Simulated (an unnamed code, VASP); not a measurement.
**Li: VASP beside the unnamed code**

```
CELL_PARAMETERS angstrom
1.55565 0.89816 7.61351
-1.55565 0.89816 7.61351
0.00000 -1.79631 7.61351
ATOMIC_POSITIONS crystal
Li 0.00000 0.00000 0.00000
Li 0.22200 0.22200 0.22200
Li 0.77800 0.77800 0.77800
```

Change from the starting cell: volume scaled by 1.01.

Alike in both runs: task single point; functional PBEsol; k mesh 12 × 12 × 12; occupations fermi-dirac, width 0.05 eV; no spin polarisation.

```csv
,VASP,unnamed code
version,VASP 6.6.1,unnamed code
potentials or method,"VASP PAW PBE potentials, release 64 (Li_sv), cutoff 520 eV","all-electron LAPW, scalar-relativistic"
```

```csv
,VASP,unnamed code,unnamed code less VASP
rms of the force components (eV/Å),0.004,0.004,-0.0001
```

VASP's potentials were made for PBE, not for PBEsol. Atom by atom the forces differ by 0.000 eV/Å (rms over components). The unnamed code ran all-electron here, and VASP with PAW potentials.

Noted on VASP's run: the cutoff is under 1.25 times that of the potentials, so the pressure is a little rough.

Run times:

- unnamed code: 6 s of wall time on 1 thread of an Intel Xeon Platinum 8375C (Ice Lake), started by `dft run input.yaml --threads 1 --pin off --max-ram 6144MiB --backend cpu --events-out ev --progress --plain --runs-dir out`.

Each time is that of a single run on a shared host, so it is rough. A run may also have computed things that aren't shown. The unnamed code was a development build.
